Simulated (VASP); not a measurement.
# Si3IrRu (Pm-3m) in VASP: relaxation of cell and atoms with PBE

Aim: the relaxation of cell and atoms of Si3IrRu with PBE.

Everything below comes from runs of VASP 6.6.1. Logs are shortened: lines on timing, memory, paths and dates and some standing lists are left out, and cuts for length are marked.

**1. The cell of the first run**

Symmetry: Pm-3m, No. 221, cubic system. The conventional cell has a = 4.107 Å, b = 4.107 Å, c = 4.107 Å, α = 90.00°, β = 90.00°, γ = 90.00°. Si (site symmetry 4/mmm) has 2 Ru at 2.05 Å within 2.7 Å. Within 2.7 Å of Ru (site symmetry m-3m) lie 6 Si at 2.05 Å. Within 3.8 Å of Ir (site symmetry m-3m) lie 12 Si at 2.90 Å and 8 Ru at 3.56 Å.

The cell was generated, and may not be a known phase.

**2. Relaxation of cell and atoms, PBE**

Input file INCAR:

```
SYSTEM = Si3IrRu
PREC     = Accurate       ! precision mode
ENCUT    = 500            ! plane-wave cutoff, eV
EDIFF    = 1E-7           ! SCF threshold, eV
ISMEAR   = 0              ! smearing method
SIGMA    = 0.1            ! smearing width, eV
LREAL    = .FALSE.        ! projectors in reciprocal space
LASPH    = .TRUE.         ! aspherical terms in the spheres
NELM     = 120            ! most SCF steps
ALGO     = Normal         ! electronic algorithm
ISIF     = 3              ! what is computed and relaxed
LWAVE    = .FALSE.        ! write WAVECAR
LCHARG   = .FALSE.        ! write CHGCAR
GGA      = PE             ! functional
IBRION   = 2              ! ionic algorithm
NSW      = 90             ! ionic steps
EDIFFG   = -0.04          ! ionic threshold
GGA_COMPAT= .FALSE.      
NELMIN   = 4
```

Input file KPOINTS:

```
Automatic mesh
0
G
  4 4 4
  0 0 0
```

Input file POSCAR:

```
Si3IrRu
1.0
    4.1067972100      0.0000000000      0.0000000000
    0.0000000000      4.1067972100      0.0000000000
    0.0000000000      0.0000000000      4.1067972100
Si Ru Ir
3 1 1
Direct
    0.5000000000      0.0000000000      0.5000000000
    0.0000000000      0.5000000000      0.5000000000
    0.5000000000      0.5000000000      0.0000000000
    0.5000000000      0.5000000000      0.5000000000
    0.0000000000      0.0000000000      0.0000000000
```

Potentials or basis: VASP PAW PBE potentials, release 64 (Si, Ru_pv, Ir).

On the command line:

```
$ cat potpaw_PBE.64/Si/POTCAR potpaw_PBE.64/Ru_pv/POTCAR potpaw_PBE.64/Ir/POTCAR > POTCAR
$ mpirun -np 1 vasp_std > vasp.out
```

OUTCAR:

```text
SYSTEM = Si3IrRu
   PREC = Accurate
   ENCUT = 500
   EDIFF = 1E-7
   ISMEAR = 0
   LREAL = .FALSE.
   LASPH = .TRUE.
   NELM = 120
   ISIF = 3
   GGA = PE
   IBRION = 2
   NSW = 90
   EDIFFG = -0.04
   NELMIN = 4

 ion  position               nearest neighbor table
   1  0.500  0.000  0.500-   4 2.05   4 2.05   2 2.90   5 2.90   3 2.90   5 2.90   2 2.90   3 2.90
                             3 2.90   3 2.90   2 2.90   5 2.90   5 2.90   2 2.90
   2  0.000  0.500  0.500-   4 2.05   4 2.05   1 2.90   5 2.90   3 2.90   5 2.90   1 2.90   5 2.90
                             5 2.90   1 2.90   3 2.90   3 2.90   3 2.90   1 2.90
   3  0.500  0.500  0.000-   4 2.05   4 2.05   1 2.90   5 2.90   1 2.90   2 2.90   2 2.90   1 2.90
                             5 2.90   1 2.90   2 2.90   5 2.90   2 2.90   5 2.90
   4  0.500  0.500  0.500-   1 2.05   2 2.05   3 2.05   3 2.05   1 2.05   2 2.05
   5  0.000  0.000  0.000-   1 2.90   2 2.90   3 2.90   1 2.90   2 2.90   2 2.90   3 2.90   2 2.90
                             1 2.90   3 2.90   1 2.90   3 2.90

  LATTYP: Found a simple cubic cell.
 ALAT       =     4.1067972100

  Lattice vectors:

 A1 = (   4.1067972100,   0.0000000000,   0.0000000000)
 A2 = (   0.0000000000,   4.1067972100,   0.0000000000)
 A3 = (   0.0000000000,   0.0000000000,   4.1067972100)

Analysis of symmetry for initial positions (statically):
=====================================================================
 Subroutine PRICEL returns:
 Original cell was already a primitive cell.

 Routine SETGRP: Setting up the symmetry group for a
 simple cubic supercell.

 Subroutine GETGRP returns: Found 48 space group operations
 (whereof 48 operations were pure point group operations)
 out of a pool of 48 trial point group operations.

The static configuration has the point symmetry O_h .

Analysis of symmetry for dynamics (positions and initial velocities):
=====================================================================
 Subroutine PRICEL returns:
 Original cell was already a primitive cell.

 Routine SETGRP: Setting up the symmetry group for a
 simple cubic supercell.

 Subroutine GETGRP returns: Found 48 space group operations
 (whereof 48 operations were pure point group operations)
 out of a pool of 48 trial point group operations.

The dynamic configuration has the point symmetry O_h .

 Subroutine INISYM returns: Found 48 space group operations
 (whereof 48 operations are pure point group operations),
 and found     1 'primitive' translations

----------------------------------------------------------------------------------------

                                     Primitive cell

  volume of cell :      69.2644

  direct lattice vectors                    reciprocal lattice vectors
[... 55 lines left out ...]
  0.500000  0.500000  0.000000      3.000000
  0.250000  0.250000  0.250000      8.000000
  0.500000  0.250000  0.250000     12.000000
  0.500000  0.500000  0.250000      6.000000
  0.500000  0.500000  0.500000      1.000000
   k-points           NKPTS =     10   k-points in BZ     NKDIM =     10   number of bands    NBANDS=     21
   number of dos      NEDOS =    301   number of ions     NIONS =      5
   total plane-waves  NPLWV =  27000
   dimension x,y,z NGX =    30 NGY =   30 NGZ =   30
   dimension x,y,z NGXF=    60 NGYF=   60 NGZF=   60
   ions per type =               3   1   1
   NGX,Y,Z   is equivalent  to a cutoff of  12.14, 12.14, 12.14 a.u.
   NGXF,Y,Z  is equivalent  to a cutoff of  24.29, 24.29, 24.29 a.u.
 SYSTEM =  Si3IrRu
   PREC   = accura    normal or accurate (medium, high low for compatibility)
   ISTART =      0    job   : 0-new  1-cont  2-samecut
   ICHARG =      2    charge: 1-file 2-atom 10-const
   ISPIN  =      1    spin polarized calculation?
   LNONCOLLINEAR =      F non collinear calculations
   LSORBIT =      F    spin-orbit coupling
   LASPH  =      T    aspherical Exc in radial PAW
   ENCUT  =  500.0 eV  36.75 Ry    6.06 a.u.   7.49  7.49  7.49*2*pi/ulx,y,z
   NELM   =    120;   NELMIN=  4; NELMDL= -5     # of ELM steps
   EDIFF  = 0.1E-06   stopping-criterion for ELM
   LREAL  =      F    real-space projection
   EDIFFG = -.4E-01   stopping-criterion for IOM
   NSW    =     90    number of steps for IOM
   IBRION =      2    ionic relax: 0-MD 1-quasi-New 2-CG
   NFREE  =      1    steps in history (QN), initial steepest desc. (CG)
   ISIF   =      3    stress and relaxation
   ISYM   =      2    0-nonsym 1-usesym 2-fastsym
   POTIM  = 0.5000    time-step for ionic-motion
   TEBEG  =    0.0;   TEEND  =   0.0 temperature during run
   PSTRESS=    0.0 pullay stress
   NELECT =      35.0000    total number of electrons
   NUPDOWN=      -1.0000    fix difference up-down
   EMIN   =  10.00;   EMAX   =-10.00  energy-range for DOS
   EFERMI =   0.00;   METHOD = LEGACY
   ISMEAR =     0;   SIGMA  =   0.10  broadening in eV -4-tet -1-fermi 0-gaus
   EFERMI_NEDOS =   21; number of points for ismear=-14 and -15
   IALGO  =     38    algorithm
   IMIX   =      4    mixing-type and parameters
     AMIX     =   0.40;   BMIX     =  1.00
     AMIX_MAG =   1.60;   BMIX_MAG =  1.00
  volume/ion in A,a.u.               =      13.85        93.48
  Fermi-wavevector in a.u.,A,eV,Ry     =   1.303950  2.464108 23.133788  1.700285
  Thomas-Fermi vector in A             =   2.434918
   LORBIT       =      0    0 simple, 1 ext, 2 COOP (PROOUT), +10 PAW based schemes
   GGA     = PE    functional components
   LHFCALC =     F    Hartree Fock is set to
   AEXX    =    0.0000 exact exchange contribution
   IVDW    =     0    specifies the selected vdW correction
   LEPSILON=     F    determine dielectric tensor
   LRPA    =     F    only Hartree local field effects (RPA)
 conjugate gradient relaxation of ions
 non-spin polarized calculation
 Gauss-broadening in eV      SIGMA  =   0.10
  energy-cutoff  :      500.00
  volume of cell :       69.26
 maximum number of plane-waves:      1791
 NGX is ok and might be reduce to    30
   NGX = 15   NGY = 15   NGZ = 15

--------------------------------------- Ionic step        1  -------------------------------------------

 number of electron      34.9999998 magnetization

 Free energy of the ion-electron system (eV)
  ---------------------------------------------------
  ext. energy  EPLUGINS =         0.00000000
  ---------------------------------------------------
  free energy    TOTEN  =       -27.22650702 eV

  energy without entropy =      -27.21790907  energy(sigma->0) =      -27.22220804

 E-fermi :  11.0731     XC(G=0): -12.2246

 val. band max:       10.9652239148   @ k =   0.5000   0.5000   0.2500
 cond. band min:      11.0752368425   @ k =   0.5000   0.0000   0.0000
 fundamental gap:      0.1100129277
 Fermi energy:        11.0730520728
[... 640 lines left out ...]
--------------------------------------- Ionic step        5  -------------------------------------------

 number of electron      34.9999980 magnetization

 Free energy of the ion-electron system (eV)
  ---------------------------------------------------
  ext. energy  EPLUGINS =         0.00000000
  ---------------------------------------------------
  free energy    TOTEN  =       -30.28213393 eV

  energy without entropy =      -30.26175490  energy(sigma->0) =      -30.27194442

 E-fermi :   7.0470     XC(G=0): -10.9123

 val. band max:        7.0233026338   @ k =   0.5000   0.5000   0.5000
 cond. band min:       7.0716990299   @ k =   0.5000   0.5000   0.2500
 fundamental gap:      0.0483963961
 Fermi energy:         7.0470033416
[... 270 lines left out ...]
  FREE ENERGIE OF THE ION-ELECTRON SYSTEM (eV)
  ---------------------------------------------------
  free  energy   TOTEN  =       -30.2821339342 eV

  energy  without entropy=      -30.2617549029  energy(sigma->0) =      -30.27194442

 reached required accuracy - stopping structural energy minimisation
```

OSZICAR:

```text
N       E                     dE             d eps       ncg     rms          rms(c)
DAV:   1     0.248549994969E+03    0.24855E+03   -0.18079E+04   492   0.152E+03
DAV:   2    -0.117143646196E+02   -0.26026E+03   -0.25220E+03   420   0.390E+02
DAV:   3    -0.281806752918E+02   -0.16466E+02   -0.15664E+02   540   0.816E+01
[... 70 lines left out ...]
DAV:   6    -0.302821263462E+02    0.40355E-05   -0.70730E-05   567   0.652E-02    0.329E-02
DAV:   7    -0.302821339539E+02   -0.76077E-05   -0.50719E-06   490   0.170E-02    0.807E-03
DAV:   8    -0.302821340145E+02   -0.60631E-07   -0.27786E-06   498   0.116E-02    0.155E-03
DAV:   9    -0.302821338886E+02    0.12593E-06   -0.13593E-07   263   0.277E-03    0.484E-04
DAV:  10    -0.302821339342E+02   -0.45557E-07   -0.24528E-08   240   0.120E-03
   5 F= -.30282134E+02 E0= -.30271944E+02  d E =-.305563E+01
```

Run time: 2.6 min. Hardware: 1 thread of Intel Xeon 8481C, shared host; peak memory 0.18 GiB.

Results:

| Property | Result |
| --- | --- |
| Free energy | -30.2821 eV |
| Relaxed volume | 18.23 Å³/atom |
| Relaxed cell | a = 4.501 Å, b = 4.501 Å, c = 4.501 Å, α = 90.00°, β = 90.00°, γ = 90.00° |
| Space group after relaxing (to 0.1 Å) | Pm-3m (No. 221) |
| Energy gained by relaxing | 611.1 meV/atom |
| Ionic steps | 5 |
| Pressure after relaxing | 0.0 GPa |
| Band gap on the k mesh | zero (an odd number of electrons rules out a gap without spin polarisation) |

Step by step:
```csv
step,energy change (eV),largest force (eV/Å),pressure (GPa),volume (Å³)
1,0.0000,0.0000,56.68,69.26
2,0.2149,0.0000,-18.91,130.92
3,-3.0439,0.0000,-2.11,92.91
4,-3.0546,0.0000,-0.64,91.68
5,-3.0556,0.0000,0.01,91.16
```

Final structure:
```
Si Ru Ir
1.0
     4.50056    0.00000    0.00000
     0.00000    4.50056    0.00000
     0.00000    0.00000    4.50056
Si Ru Ir
3 1 1
Direct
  0.50000 0.00000 0.50000
  0.00000 0.50000 0.50000
  0.50000 0.50000 0.00000
  0.50000 0.50000 0.50000
  0.00000 0.00000 0.00000
```

Caveat: the k points lie up to 0.35 Å⁻¹ apart in the final cell, too coarse for converged energies and pressures of a metal; the volume moved by over 15 % at a fixed basis, so the end points are rough; spin-orbit coupling is left out, which moves the levels of the heavy elements; an odd number of electrons without spin polarisation forces a metal; a magnetic or distorted state may lie lower.

The gap in the log of VASP goes by the Fermi energy; the results here count the filled bands.